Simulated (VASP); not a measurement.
Write the native input for VASP 6.6.1 that does the following.

```yaml
Task: single point
Functional: PBE
Potentials_or_basis: VASP PAW PBE potentials, release 64 (Hf_pv, F)
Cutoff: 640 eV
k_mesh: 9 × 9 × 1
Occupations: gaussian, width 0.1 eV
Spin: no spin polarisation
Dipole_correction: yes
Second_try: not_converged
Further_INCAR_settings: ALGO = Normal; EDIFF = 1e-06; NBANDS = 32; AMIX = 0.1; BMIX = 0.0001; NELMDL = -8
```

The structure of Hf4F lies in POSCAR:

```
Hf4F
1.0
    3.2048170381      0.0000000000      0.0000000000
   -1.6024085190      2.7754529695      0.0000000000
    0.0000000000      0.0000000000     24.5281466259
Hf F
4 1
Direct
    0.6666666667      0.3333333333      0.1630779553
    0.3333333333      0.6666666667      0.2663815885
    0.6666666667      0.3333333333      0.3732987945
    0.3333333333      0.6666666667      0.4699966451
    0.5555555556      0.4444444444      0.6073898225
```

These files were run (other wordings do the same):

INCAR

```
PREC = Accurate ; ENCUT = 640
EDIFF = 1E-6 ; ISMEAR = 0
SIGMA = 0.1 ; LREAL = F
LASPH = T ; NELM = 300
ALGO = Normal ; ISIF = 2
LWAVE = F ; LCHARG = T
LDIPOL = T ; IDIPOL = 3
DIPOL = 0.5 0.5 0.376 ; GGA = PE
LVHAR = T ; LVACPOTAV = T
NBANDS = 32 ; GGA_COMPAT = F
NELMDL = -8 ; AMIX = 0.1
BMIX = 1E-4 ; AMIX_MAG = 0.4
BMIX_MAG = 1E-4 ; KPAR = 4
```

KPOINTS

```
Automatic mesh
0
Gamma
  9 9 1
```

Potentials or basis: VASP PAW PBE potentials, release 64 (Hf_pv, F).

Run with:

```sh
$ cat potpaw_PBE.64/Hf_pv/POTCAR potpaw_PBE.64/F/POTCAR > POTCAR
$ mpirun -np 4 vasp_std > vasp.out
```

It gave:

```yaml
Largest_force: 1.343 eV/Å
Band_gap_on_the_k_mesh: zero (an odd number of electrons rules out a gap without spin polarisation)
```

Caveat: spin-orbit coupling is left out, which moves the levels of the heavy elements.

It took 21 min on 4 MPI ranks on AMD EPYC 7R43 64-Core Processor (Zen 3), with other jobs on the host, peak memory 0.46 GiB a rank.
